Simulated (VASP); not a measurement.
## Sr2C: single point with PBE

The system is Sr2C.

```
CELL_PARAMETERS angstrom
0.00000 3.20790 3.20790
3.20790 0.00000 3.20790
3.20790 3.20790 0.00000
ATOMIC_POSITIONS crystal
C 0.00000 0.00000 0.00000
Sr 0.25000 0.25000 0.25000
Sr 0.75000 0.75000 0.75000
```

* Program: VASP 6.6.1
* Task: single point
* Functional: PBE
* Potentials or basis: VASP PAW PBE potentials, release 64 (C, Sr_sv)
* Cutoff: 600 eV
* k mesh: 6 × 6 × 6
* Occupations: gaussian, width 0.05 eV
* Spin: no spin polarisation
* Dipole correction: no
* Further INCAR settings: ALGO = Normal; EDIFF = 1e-06; NBANDS = 19

```yaml
Pressure: 7.6 GPa
Band_gap_on_the_k_mesh: zero (filled and empty bands touch)
```

Levels at points of the mesh, in eV from the Fermi level:
```tsv
k point	band 9	band 10	band 11	band 12	band 13	band 14	band 15	band 16
(0.00, 0.00, 0.00)	-8.56	-1.84	-1.84	-1.84	0.23	1.11	1.11	5.66
(0.50, 0.00, 0.00)	-7.87	-1.61	-0.78	-0.78	1.96	2.84	2.84	4.43
(0.50, 0.50, 0.00)	-7.84	-2.19	-0.18	0.00	0.00	2.21	2.26	5.09
```

It took 26 s on 1 thread of Intel Xeon 8481C, with other jobs on the host, peak memory 0.21 GiB.

Caveat: the cell stands under pressure.
